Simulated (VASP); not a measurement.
Wanted: the native input for a VASP 6.6.1 run.

```
Task                   : single point
Functional             : LDA
Potentials or basis    : VASP PAW LDA potentials, release 64 (Al, O)
Cutoff                 : 520 eV
k mesh                 : 3 × 3 × 1
Occupations            : gaussian, width 0.01 eV
Spin                   : no spin polarisation
Dipole correction      : no
Further INCAR settings : ALGO = Normal; EDIFF = 1e-06; NBANDS = 20
```

The structure of Al2O3 lies in POSCAR:

```
Al2O3
1.0
    2.8488176254     -0.0046141126     -0.0009371743
   -1.4283919663      2.4728512348      0.0007356786
   -0.0030337017      0.0009952283      9.2535274272
Al O
2 3
Direct
    0.0180774488      0.0229603573      0.1471613361
    0.0019273638     -0.0051176897      0.8519950502
    0.3489839706      0.6877399864      0.2184625241
    0.6683095662      0.3419779877     -0.0007661508
    0.3342313499      0.6628377333      0.7813213327
```

One way to write it, as run:

INCAR

```
ALGO     = Normal         # electronic algorithm
EDIFF    = 1E-6           # SCF threshold, eV
ENCUT    = 520            # plane-wave cutoff, eV
ISIF     = 2              # what is computed and relaxed
ISMEAR   = 0              # smearing method
LASPH    = T              # aspherical terms in the spheres
LCHARG   = F              # write CHGCAR
LREAL    = F              # projectors in reciprocal space
LWAVE    = F              # write WAVECAR
NBANDS   = 20             # bands
NELM     = 80             # most SCF steps
PREC     = Accurate       # precision mode
SIGMA    = 0.01           # smearing width, eV
```

KPOINTS

```
k-points
0
Gamma
  3 3 1
```

Potentials or basis: VASP PAW LDA potentials, release 64 (Al, O).

Launch:

```sh
$ cat potpaw_LDA.64/Al/POTCAR potpaw_LDA.64/O/POTCAR > POTCAR
$ mpirun -np 1 vasp_std > vasp.out
```

Results of the run:

The pressure is 0.2 GPa, the largest force is 0.085 eV/Å and the band gap on the k mesh is 5.05 eV, indirect (least direct gap 5.32 eV).

Caveat: the k points lie up to 0.85 Å⁻¹ apart.

It took 4.6 s on 1 thread of Intel(R) Xeon(R) 6975P-C (Granite Rapids), with other jobs on the host, peak memory 0.15 GiB.
